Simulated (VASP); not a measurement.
Here is a VASP 6.6.1 calculation.

Contents of INCAR:

```
ALGO = Normal
EDIFF = 1E-6
ENCUT = 520
GGA = PE
ISIF = 2
ISMEAR = 0
ISPIN = 2
LASPH = T
LCHARG = F
LORBIT = 11
LREAL = Auto
LWAVE = F
MAGMOM = 0 0 0 0 0 0 0 0.25 0.25 0 0.25 0 0.25 0 0
NBANDS = 83
NELECT = 133.0
NELM = 150
PREC = Accurate
SIGMA = 0.01
```

File KPOINTS:

```
k-points
0
Gamma
  2 2 2
```

POSCAR

```
Zn7S8
1.0
    0.0000000000      5.4423087610     -5.4423087610
    5.4423087610      5.4423087610      0.0000000000
    5.4423087610      0.0000000000     -5.4423087610
Zn S
7 8
Direct
    0.0093240803     -0.0102872166      0.0077783351
    0.4929521376      0.5062923096      0.0078435111
    0.4932068503     -0.0102160061      0.0077410189
    0.0094225177      0.5063023977      0.4912665266
    0.0092601606     -0.0101280794      0.4916358932
    0.4929368814      0.5062647589      0.4914436258
    0.5011801229     -0.0020361992      0.4996420581
    0.1239642883      0.1296820136      0.1223890315
    0.1238203176      0.6205260276      0.1221385623
    0.6269453557      0.1237693883      0.1223593889
    0.6333584232      0.6205710076      0.1222794729
    0.1238844364      0.1238119354      0.6253918285
    0.1237768488      0.6206419703      0.6317227165
    0.6269065184      0.1237945762      0.6253853770
    0.6269746808      0.6206973944      0.6253786223
```

Potentials or basis: VASP PAW PBE potentials, release 64 (Zn, S).

Command:

```sh
$ cat potpaw_PBE.64/Zn/POTCAR potpaw_PBE.64/S/POTCAR > POTCAR
$ mpirun -np 1 vasp_std > vasp.out
```

(1) Predict the largest force.

(2) Predict the site moments.

(3) Estimate the net moment.

Results:

(1) 0.028 eV/Å.

(2) Zn +0.00, -0.00 (each value once); S +0.04, +0.00 (each value once) μB.

(3) 0.25 μB per cell.

Caveat: the k points lie up to 0.50 Å⁻¹ apart; the cell carries a net charge on a neutralising background, which shifts energy and pressure; the cell differs from its parent crystal (atoms taken out, then relaxed in part).

The PBE single point behind this (15 atoms in its input) took 33 min of wall time on one MPI rank of Intel Xeon 8259CL. The host was shared, so the time is rough.
